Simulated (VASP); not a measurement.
# Al15GaO24 (P1) in VASP: notebook

Aim: see how the results for Al15GaO24 move with the level of theory and the settings. Levels: PBEsol, HSE06. Tasks: single point.

All numbers are computed with VASP 6.6.1; they aren't measurements. Logs are shortened: lines on timing, memory, paths and dates and some standing lists are left out, and cuts for length are marked.

## (1) The cell of the first run

The typed cell holds 160 atoms: a = 11.840 Å, b = 11.707 Å, c = 11.291 Å, α = 90.00°, β = 104.05°, γ = 90.00°.

## (2) Single point, PBEsol

File INCAR:

```
SYSTEM = Al15GaO24
PREC = Accurate
ENCUT = 520
EDIFF = 1E-6
ISMEAR = -1
SIGMA = 0.05
LREAL = Auto
LASPH = .TRUE.
NELM = 80
ALGO = Normal
ISIF = 2
LWAVE = .FALSE.
LCHARG = .FALSE.
GGA = PS
NBANDS = 490
LUSENCCL = .FALSE.
```

File KPOINTS:

```
Automatic mesh
0
Gamma
  1 1 1
  0.5 0.5 0.5
```

File POSCAR:

```
Al15GaO24
1.0
   11.8404150000      0.0000000000     -0.0280510000
    0.0000000000     11.7073610000      0.0000000000
   -2.7143500000      0.0000000000     10.9600620000
Al Ga O
60 4 96
Direct
    0.4084430000      0.1245920000      0.1003110000
    0.4088540000      0.1265880000      0.6000410000
    0.4079840000      0.3757340000      0.0991020000
    0.4085220000      0.3758060000      0.6012190000
    0.4082430000      0.6257450000      0.1015200000
    0.4100000000      0.6243690000      0.6031380000
[... 152 lines left out ...]
    0.9919120000      0.8745930000      0.1278140000
    0.9964640000      0.8728290000      0.6264820000
```

Potentials or basis: VASP PAW PBE potentials, release 64 (Al, Ga_d, O).

Command:

```sh
> cat potpaw_PBE.64/Al/POTCAR potpaw_PBE.64/Ga_d/POTCAR potpaw_PBE.64/O/POTCAR > POTCAR
> mpirun -np 1 vasp_std > vasp.out
```

OUTCAR:

```text
SYSTEM = Al15GaO24
   PREC = Accurate
   ENCUT = 520
   EDIFF = 1E-6
   ISMEAR = -1
   LREAL = Auto
   LASPH = .TRUE.
   NELM = 80
   ISIF = 2
   GGA = PS

 ion  position               nearest neighbor table
   1  0.408  0.125  0.100- 121 1.72  66 1.74 123 1.78  73 1.82   3 2.94   7 2.95  38 3.19  40 3.21
                            31 3.22   9 3.23  29 3.25  39 3.32  37 3.35
   2  0.409  0.127  0.600-  65 1.74 124 1.75 122 1.78  74 1.81   4 2.92   8 2.95  39 3.18  37 3.20
                            32 3.21  10 3.21  30 3.26  40 3.33
   3  0.408  0.376  0.099-  68 1.75 123 1.78 125 1.80  75 1.80   5 2.93   1 2.94  42 3.19  40 3.19
                            33 3.22  31 3.24  41 3.33  39 3.36
   4  0.409  0.376  0.601-  67 1.75  76 1.77 124 1.78 126 1.79   6 2.91   2 2.92  41 3.18  32 3.22
                            34 3.23  39 3.23  40 3.32  42 3.34
   5  0.408  0.626  0.102- 127 1.72 125 1.76  77 1.79  70 1.80   7 2.89   3 2.93  11 3.20  44 3.21
                            42 3.21  33 3.24  35 3.25  41 3.34  43 3.36
   6  0.410  0.624  0.603- 128 1.74  69 1.76 126 1.77  78 1.86   4 2.91   8 2.93  43 3.19  36 3.20
                            12 3.21  41 3.22  34 3.23  42 3.32  44 3.35
   7  0.411  0.873  0.102- 127 1.75  72 1.78  79 1.79 121 1.81   5 2.89   1 2.95  44 3.19  29 3.21
                            13 3.22  38 3.22  35 3.22  37 3.35  43 3.36
   8  0.409  0.875  0.604- 122 1.75  71 1.78 128 1.79  80 1.81   6 2.93   2 2.95  14 3.18  36 3.19
                            43 3.19  37 3.22  30 3.26  44 3.32  38 3.32
   9  0.154  0.123  0.157- 153 1.84  89 1.87  91 1.89 105 1.99  73 2.00 107 2.02  13 2.92  61 2.97
[... 92 lines left out ...]
                            33 2.99  31 3.03  26 3.15  25 3.18  47 3.18  19 3.23  17 3.23
  56  0.840  0.376  0.841- 100 1.87  84 1.88 102 1.88 148 1.93 118 1.97 116 2.01  58 2.94  54 2.94
                            34 2.96  32 2.98  48 3.17  24 3.21  20 3.23  18 3.26  25 3.35
  57  0.842  0.623  0.339-  85 1.87 103 1.88 101 1.90 149 1.93 117 1.95 119 2.03  55 2.88  35 2.96
                            33 2.97  59 3.00  19 3.17  26 3.19  49 3.23  28 3.23  27 3.34
  58  0.841  0.627  0.842- 104 1.83 102 1.86  86 1.89 120 1.97 150 1.98 118 2.06  60 2.91  56 2.94
                            34 3.00  36 3.02  27 3.18  50 3.19  21 3.22  20 3.23  28 3.34
  59  0.841  0.880  0.341-  97 1.81  87 1.87 151 1.92 103 1.93 113 1.96 119 2.08  53 2.87  29 2.92
                            35 3.00  57 3.00  23 3.15  15 3.20  51 3.21  28 3.23  22 3.33
  60  0.844  0.875  0.843- 104 1.84  88 1.86  98 1.89 152 1.94 120 1.99 114 2.05  58 2.91  54 2.92
                            30 2.98  36 3.04  27 3.17  22 3.18  52 3.19  21 3.20  16 3.21  28 3.34
  61  0.161  0.377  0.160-  93 1.88  75 1.90  91 1.93 109 1.96 155 1.97 107 2.01  11 2.91  41 2.96
                             9 2.97  39 2.99
  62  0.160  0.376  0.661-  94 1.87  92 1.87 156 1.87  76 1.95 110 1.96 108 2.05  10 2.94  12 2.95
                            42 2.96  40 2.97
  63  0.091  0.749  0.398-  87 1.76  85 1.77  96 1.78 111 1.81  19 2.87  15 2.95
  64  0.911  0.500  0.102- 157 1.74 155 1.74 102 1.78 117 1.81  27 2.92  24 2.94
  65  0.338  0.122  0.446-   2 1.74  37 1.87  39 1.90
  66  0.337  0.124  0.946-   1 1.74  38 1.89  40 1.93
  67  0.339  0.373  0.445-   4 1.75  41 1.88  39 1.90
  68  0.340  0.374  0.943-   3 1.75  40 1.86  42 1.88
  69  0.340  0.622  0.447-   6 1.76  41 1.88  43 1.90
  70  0.334  0.628  0.942-   5 1.80  44 1.86  42 1.89
  71  0.338  0.874  0.446-   8 1.78  43 1.85  37 1.88
  72  0.339  0.875  0.945-   7 1.78  44 1.86  38 1.86
  73  0.327  0.126  0.218-   1 1.82  39 1.95   9 2.00  37 2.02
  74  0.326  0.124  0.715-   2 1.81  10 1.93  38 2.02  40 2.03
  75  0.326  0.377  0.214-   3 1.80  61 1.90  41 2.00  39 2.05
  76  0.330  0.373  0.716-   4 1.77  62 1.95  40 1.98  42 2.04
  77  0.328  0.623  0.217-   5 1.79  11 1.97  41 2.01  43 2.04
  78  0.321  0.625  0.718-   6 1.86  12 1.90  42 1.99  44 2.01
  79  0.332  0.875  0.219-   7 1.79  37 1.99  43 2.02  13 2.02
  80  0.325  0.874  0.718-   8 1.81  14 1.93  44 1.98  38 2.00
  81  0.007  0.127  0.372-  17 1.71  15 1.76  53 1.92
[... 65 lines left out ...]
 147  0.674  0.372  0.282-  47 1.85  55 1.94  31 1.97  33 2.01
 148  0.672  0.378  0.783-  48 1.80  56 1.93  34 1.97  32 2.03
 149  0.674  0.622  0.283-  49 1.83  57 1.93  33 1.99  35 2.02
 150  0.670  0.628  0.779-  50 1.84  58 1.98  36 1.98  34 2.02
 151  0.676  0.873  0.276-  51 1.91  59 1.92  29 1.93  35 1.94
 152  0.676  0.874  0.784-  52 1.78  60 1.94  36 2.01  30 2.02
 153  0.994  0.126  0.129-  24 1.73  22 1.77   9 1.84
 154  0.995  0.124  0.627-  25 1.76  23 1.78  10 1.87
 155  0.991  0.374  0.129-  24 1.72  64 1.74  61 1.97
 156  0.997  0.373  0.629-  25 1.73  26 1.81  62 1.87
 157  0.995  0.624  0.127-  64 1.74  27 1.78  11 1.86
 158  0.992  0.626  0.627-  26 1.72  28 1.74  12 1.90
 159  0.992  0.875  0.128-  27 1.75  22 1.76  13 1.90
 160  0.996  0.873  0.626-  28 1.76  23 1.80  14 1.86

  LATTYP: Found a simple monoclinic cell.
 ALAT       =    11.2911759780
 B/A-ratio  =     1.0368593159
 C/A-ratio  =     1.0486461508
 COS(beta)  =    -0.2426946210

  Lattice vectors:

 A1 = (  -2.7143500000,   0.0000000000,  10.9600620000)
 A2 = (   0.0000000000, -11.7073610000,   0.0000000000)
 A3 = (  11.8404150000,   0.0000000000,  -0.0280510000)

Analysis of symmetry for initial positions (statically):
[... 40 lines left out ...]
    -2.714350000  0.000000000 10.960062000     0.000216283 -0.000000000  0.091293924

  length of vectors
    11.840448228 11.707361000 11.291175978     0.087059091  0.085416346  0.091294180

  position of ions in fractional coordinates (direct lattice)
     0.408443000  0.124592000  0.100311000
     0.408854000  0.126588000  0.600041000
     0.407984000  0.375734000  0.099102000
     0.408522000  0.375806000  0.601219000
     0.408243000  0.625745000  0.101520000
     0.410000000  0.624369000  0.603138000
[... 119 lines left out ...]
     0.498279000  0.500977000  0.629157000
     0.493081000  0.746819000  0.125811000
   k-points           NKPTS =      1   k-points in BZ     NKDIM =      1   number of bands    NBANDS=    490
   number of dos      NEDOS =    301   number of ions     NIONS =    160
   total plane-waves  NPLWV = 680400
   dimension x,y,z NGX =    90 NGY =   90 NGZ =   84
   dimension x,y,z NGXF=   180 NGYF=  180 NGZF=  168
   ions per type =              60   4  96
   NGX,Y,Z   is equivalent  to a cutoff of  12.64, 12.78, 12.37 a.u.
   NGXF,Y,Z  is equivalent  to a cutoff of  25.27, 25.56, 24.74 a.u.
 SYSTEM =  Al15GaO24
   PREC   = accura    normal or accurate (medium, high low for compatibility)
   ISTART =      0    job   : 0-new  1-cont  2-samecut
   ICHARG =      2    charge: 1-file 2-atom 10-const
   ISPIN  =      1    spin polarized calculation?
   LNONCOLLINEAR =      F non collinear calculations
   LSORBIT =      F    spin-orbit coupling
   LASPH  =      T    aspherical Exc in radial PAW
   ENCUT  =  520.0 eV  38.22 Ry    6.18 a.u.  22.02 21.77 20.99*2*pi/ulx,y,z
   NELM   =     80;   NELMIN=  2; NELMDL= -5     # of ELM steps
   EDIFF  = 0.1E-05   stopping-criterion for ELM
   LREAL  =      T    real-space projection
   EDIFFG = 0.1E-04   stopping-criterion for IOM
   NSW    =      0    number of steps for IOM
   IBRION =     -1    ionic relax: 0-MD 1-quasi-New 2-CG
   NFREE  =      0    steps in history (QN), initial steepest desc. (CG)
   ISIF   =      2    stress and relaxation
   ISYM   =      2    0-nonsym 1-usesym 2-fastsym
   POTIM  = 0.5000    time-step for ionic-motion
   TEBEG  =    0.0;   TEEND  =   0.0 temperature during run
   PSTRESS=    0.0 pullay stress
   NELECT =     808.0000    total number of electrons
   NUPDOWN=      -1.0000    fix difference up-down
   EMIN   =  10.00;   EMAX   =-10.00  energy-range for DOS
   EFERMI =   0.00;   METHOD = LEGACY
   ISMEAR =    -1;   SIGMA  =   0.05  broadening in eV -4-tet -1-fermi 0-gaus
   EFERMI_NEDOS =   21; number of points for ismear=-14 and -15
   IALGO  =     38    algorithm
   IMIX   =      4    mixing-type and parameters
     AMIX     =   0.40;   BMIX     =  1.00
     AMIX_MAG =   1.60;   BMIX_MAG =  1.00
  volume/ion in A,a.u.               =       9.49        64.04
  Fermi-wavevector in a.u.,A,eV,Ry     =   1.326632  2.506972 23.945621  1.759954
  Thomas-Fermi vector in A             =   2.456005
   LORBIT       =      0    0 simple, 1 ext, 2 COOP (PROOUT), +10 PAW based schemes
   GGA     = PS    functional components
   LHFCALC =     F    Hartree Fock is set to
   AEXX    =    0.0000 exact exchange contribution
   IVDW    =     0    specifies the selected vdW correction
   LEPSILON=     F    determine dielectric tensor
   LRPA    =     F    only Hartree local field effects (RPA)
 non-spin polarized calculation
  energy-cutoff  :      520.00
  volume of cell :     1518.39
 maximum number of plane-waves:     40908
 NGX is ok and might be reduce to    90

 number of electron     808.0000003 magnetization

 Free energy of the ion-electron system (eV)
  ---------------------------------------------------
  ext. energy  EPLUGINS =         0.00000000
  ---------------------------------------------------
  free energy    TOTEN  =     -1235.57695283 eV

  energy without entropy =    -1235.57695283  energy(sigma->0) =    -1235.57695283

 E-fermi :   6.4052     XC(G=0): -11.3817

 val. band max:        5.1749890634   @ k =   0.5000   0.5000   0.5000
 cond. band min:      10.8345042041   @ k =   0.5000   0.5000   0.5000
 fundamental gap:      5.6595151407
 Fermi energy:         6.4051781995

 k-point     1 :       0.5000    0.5000    0.5000
  band No.  band energies     occupation
      1     -13.7481      2.00000
      2     -13.6926      2.00000
      3     -13.6455      2.00000
      4     -13.6147      2.00000
      5     -13.5971      2.00000
      6     -13.5174      2.00000
[... 408 lines left out ...]
    415      12.1753      0.00000
    416      12.2230      0.00000
 [bands above 416 left out]

------------------------ aborting loop because EDIFF is reached ----------------------------------------

  FORCE on cell =-STRESS in cart. coord.  units (eV):
  Direction    XX          YY          ZZ          XY          YZ          ZX
  --------------------------------------------------------------------------------------
  -------------------------------------------------------------------------------------
  Total        6.3257392     14.7092872      6.2754628      3.7797997      2.2239221      4.3866667
  in kB        6.6747930     15.5209446      6.6217424      3.9883688      2.3466380      4.6287227
  external PRESSURE =       9.6058267 kB  Pullay stress =       0.0000000 kB

 VOLUME and BASIS-vectors are now :
 -----------------------------------------------------------------------------
  energy-cutoff  :      520.00
  volume of cell :     1518.39
      direct lattice vectors                 reciprocal lattice vectors
    11.840415000  0.000000000 -0.028051000     0.084506081 -0.000000000  0.020928630
     0.000000000 11.707361000  0.000000000    -0.000000000  0.085416346 -0.000000000
    -2.714350000  0.000000000 10.960062000     0.000216283 -0.000000000  0.091293924

 POSITION                                       TOTAL-FORCE (eV/Angst)
 -----------------------------------------------------------------------------------
      4.56386      1.45864      1.08796        -0.222726      0.802578      0.403803
      3.21228      1.48201      6.56502        -0.070104     -0.448494      0.548720
      4.56170      4.39885      1.07472         0.673695      0.044376      0.506226
      3.20515      4.39970      6.57794         0.678926      0.035604      0.018678
      4.55821      7.32582      1.10121        -0.472555     -0.545685     -0.567102
      3.21744      7.30971      6.59893        -0.631121     -0.403562      0.438972
[... 152 lines left out ...]
     11.39772     10.23918      1.37303         0.733476      0.042811      0.092997
     10.09806     10.21852      6.83833        -0.567974      0.645099     -0.204305
 -----------------------------------------------------------------------------------
    total drift:                                0.019291     -0.011790      0.007884

  FREE ENERGIE OF THE ION-ELECTRON SYSTEM (eV)
  ---------------------------------------------------
  free  energy   TOTEN  =     -1235.5769528275 eV

  energy  without entropy=    -1235.5769528274  energy(sigma->0) =    -1235.57695283
```

It took 4.8 min on 1 × NVIDIA H100 80GB with 1 thread of AMD EPYC 7R13 (Zen 3), shared host; peak memory 2.1 GiB.

What came out:

| Item | Value |
| --- | --- |
| Free energy | -1235.5770 eV |
| Pressure | 1.0 GPa |
| Largest force | 2.974 eV/Å |
| Band gap on the k mesh | 5.66 eV |

Stress tensor (GPa, compression positive):
```
0.67 0.40 0.46
0.40 1.55 0.23
0.46 0.23 0.66
```

Caveat: the k points lie up to 0.57 Å⁻¹ apart; the PAW data sets were made with another functional, which shifts forces and pressure a little; a shifted mesh leaves out Γ, where band edges can lie.

## (3) Single point, PBEsol

File INCAR:

```
  ALGO = Normal
  EDIFF = 1E-6
  ENCUT = 520
  GGA = PS
  ISIF = 2
  ISMEAR = -1
  LASPH = T
  LCHARG = F
  LREAL = Auto
  LUSENCCL = F
  LWAVE = F
  NBANDS = 490
  NELM = 100
  PREC = Accurate
  SIGMA = 0.05
```

KPOINTS is that of step 2.

File POSCAR:

```
Al15GaO24
1.0
   11.8548163575      0.0000000000     -0.0253998014
    0.0000000000     11.7030634759      0.0000000000
   -2.7152142767      0.0000000000     10.9529188839
Al Ga O
60 4 96
Direct
    0.4097770000      0.1245780000      0.1022200000
    0.4097410000      0.1244200000      0.6022660000
    0.4110120000      0.3746980000      0.1018390000
    0.4108340000      0.3749230000      0.6019670000
    0.4106030000      0.6253040000      0.1020890000
    0.4093690000      0.6254020000      0.6022230000
[... 152 lines left out ...]
    0.9954890000      0.8753320000      0.1282860000
    0.9952630000      0.8749900000      0.6283190000
```

Potentials or basis: VASP PAW PBE potentials, release 64 (Al, Ga_d, O).

Command:

```sh
> cat potpaw_PBE.64/Al/POTCAR potpaw_PBE.64/Ga_d/POTCAR potpaw_PBE.64/O/POTCAR > POTCAR
> mpirun -np 1 vasp_std > vasp.out
```

Wall time 3.6 min (1 × NVIDIA H100 80GB with 1 thread of AMD EPYC 7R13 (Zen 3), shared host); peak memory 2.1 GiB.

Results (log left out):

```yaml
Free_energy: -1238.2710 eV
Pressure: 0.2 GPa
Largest_force: 0.038 eV/Å
Band_gap_on_the_k_mesh: 5.51 eV
```

Stress tensor (GPa, compression positive):
```
0.05 0.01 0.09
0.01 0.28 0.00
0.09 0.00 0.21
```

Levels at points of the mesh, in eV from the valence-band top:
```csv
k point,band 401,band 402,band 403,band 404,band 405,band 406,band 407,band 408
"(0.50, 0.50, 0.50)",-0.02,-0.01,0.00,0.00,5.51,5.74,5.89,6.11
```

Caveat: the k points lie up to 0.57 Å⁻¹ apart; the PAW data sets were made with another functional, which shifts forces and pressure a little; a shifted mesh leaves out Γ, where band edges can lie.

## (4) Single point, HSE06

Changes to POSCAR since step 3:

```diff
@@ -2,5 +2,5 @@
 1.0
-   11.8548163575      0.0000000000     -0.0253998014
-    0.0000000000     11.7030634759      0.0000000000
-   -2.7152142767      0.0000000000     10.9529188839
+   11.8548160000      0.0000000000     -0.0254000000
+    0.0000000000     11.7030630000      0.0000000000
+   -2.7152140000      0.0000000000     10.9529190000
 Al Ga O
```

File INCAR.step1:

```
ALGO     = Normal         # electronic algorithm
EDIFF    = 1E-5           # SCF threshold, eV
ENCUT    = 520            # plane-wave cutoff, eV
GGA      = PE             # functional
ISIF     = 2              # what is computed and relaxed
ISMEAR   = -1             # smearing method
LASPH    = True           # aspherical terms in the spheres
LREAL    = Auto         
LWAVE    = True           # write WAVECAR
NBANDS   = 490            # bands
NCORE    = 2            
NELM     = 100            # most SCF steps
PREC     = Accurate       # precision mode
SIGMA    = 0.05           # smearing width, eV
```

File INCAR.step2:

```
ALGO     = Normal         # electronic algorithm
EDIFF    = 1E-7           # SCF threshold, eV
ENCUT    = 520            # plane-wave cutoff, eV
GGA      = PE             # functional
HFSCREEN = 0.2079         # screening, 1/A
ISIF     = 2              # what is computed and relaxed
ISMEAR   = -1             # smearing method
ISTART   = 1            
LASPH    = True           # aspherical terms in the spheres
LCHARG   = True           # write CHGCAR
LELF     = True           # ELF
LHFCALC  = True           # exact exchange
LREAL    = Auto         
LVHAR    = True         
LWAVE    = False          # write WAVECAR
NBANDS   = 490            # bands
NELM     = 100            # most SCF steps
PREC     = Accurate       # precision mode
PRECFOCK = Fast         
SIGMA    = 0.05           # smearing width, eV
```

File KPOINTS:

```
k-points
0
Gamma
  1 1 1
```

Command:

```sh
> cat potpaw_PBE.64/Al/POTCAR potpaw_PBE.64/Ga_d/POTCAR potpaw_PBE.64/O/POTCAR > POTCAR
> cp INCAR.step1 INCAR
> mpirun -np 8 vasp_gam > vasp.out
> cp INCAR.step2 INCAR
> mpirun -np 8 vasp_gam > vasp.out
```

Run time: 84 min. Hardware: 8 MPI ranks of Intel Xeon Platinum 8259CL at 2.50GHz (Skylake/Cascade Lake), shared host; peak memory 0.98 GiB.

It converged, with:

* Free energy: -1425.8206 eV
* Pressure: -2.1 GPa
* Largest force: 0.194 eV/Å
* Band gap on the k mesh: 6.21 eV

Stress tensor (GPa, compression positive):
```
-2.09  0.01 -0.12
 0.01 -2.24  0.00
-0.12  0.00 -1.89
```

Levels at points of the mesh, in eV from the valence-band top:
```csv
k point,band 400,band 401,band 402,band 403,band 404,band 405,band 406,band 407,band 408,band 409
"(0.00, 0.00, 0.00)",-0.34,-0.28,-0.27,-0.23,0.00,6.21,7.83,7.89,7.97,8.27
```

Caveat: the k points lie up to 0.57 Å⁻¹ apart; the PAW data sets were made with another functional, which shifts forces and pressure a little. A k mesh can miss the band edges.

## (5) The runs side by side

```tsv
level	cell	k mesh	grid for exact exchange (PRECFOCK)	share of exact exchange	screening parameter	gap on the mesh (eV)	pressure (GPa)	largest force (eV/Å)
PBEsol	a = 11.840, b = 11.707, c = 11.291 Å, angles 90.0, 104.0, 90.0°, 160 atoms, atomic positions A	1 × 1 × 1, shifted	-	-	-	5.66	1.0	2.97
PBEsol	a = 11.855, b = 11.703, c = 11.284 Å, angles 90.0, 104.0, 90.0°, 160 atoms, atomic positions B	1 × 1 × 1, shifted	-	-	-	5.51	0.2	0.04
HSE06	a = 11.855, b = 11.703, c = 11.284 Å, angles 90.0, 104.0, 90.0°, 160 atoms, atomic positions B	1 × 1 × 1	Fast	0.25	0.2079 1/Å	6.21	-2.1	0.19
```

Alike in all rows: task single point; potentials or basis VASP PAW PBE potentials, release 64 (Al, Ga_d, O); no spin polarisation; cutoff (eV) 520; smearing fermi-dirac 0.05 eV.

Caveats: all runs use coarse meshes; the PAW data sets were made with another functional, which shifts forces and pressure a little; a shifted mesh leaves out Γ, where band edges can lie (at least some runs).

Absolute energies hang on the potentials; compare differences alone.
